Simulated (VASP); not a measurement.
Here is a VASP 6.6.1 calculation.

The input INCAR:

```
PREC = Accurate
ENCUT = 520
EDIFF = 1E-8
ISMEAR = 0
SIGMA = 0.1
LREAL = F
LASPH = T
NELM = 80
ALGO = Normal
ISIF = 2
LWAVE = F
LCHARG = F
GGA = PE
NBANDS = 16
IBRION = 8
NSW = 1
```

File KPOINTS:

```
Automatic mesh
0
Gamma
  16 16 14
```

Contents of POSCAR:

```
TiB2
1.0
    3.0320894355      0.0000000000      0.0000000000
   -1.5160447178      2.6258664777      0.0000000000
    0.0000000000      0.0000000000      3.2237725554
Ti B
1 2
Direct
    0.0000000000      0.0000000000      0.0000000000
    0.3333333333      0.6666666667      0.5000000000
    0.6666666667      0.3333333333      0.5000000000
```

Potentials or basis: VASP PAW PBE potentials, release 64 (Ti_sv, B).

Launch:

```console
$ cat potpaw_PBE.64/Ti_sv/POTCAR potpaw_PBE.64/B/POTCAR > POTCAR
$ mpirun -np 1 vasp_std > vasp.out
```

Task: What does it give for the highest phonon frequency at Γ?

Result: 889 cm⁻¹.

Phonon frequencies in cm⁻¹ (negative: imaginary):
```tsv
q point	frequencies
(0.000, 0.000, 0.000)	0 0 0 512 512 514 558 889 889
```

Time and hardware: a run of the PBE phonon calculation behind this took 18 min (wall time) on one MPI rank of Intel Xeon Platinum 8259CL (Skylake/Cascade Lake). The host was shared with other jobs, which can slow a run.
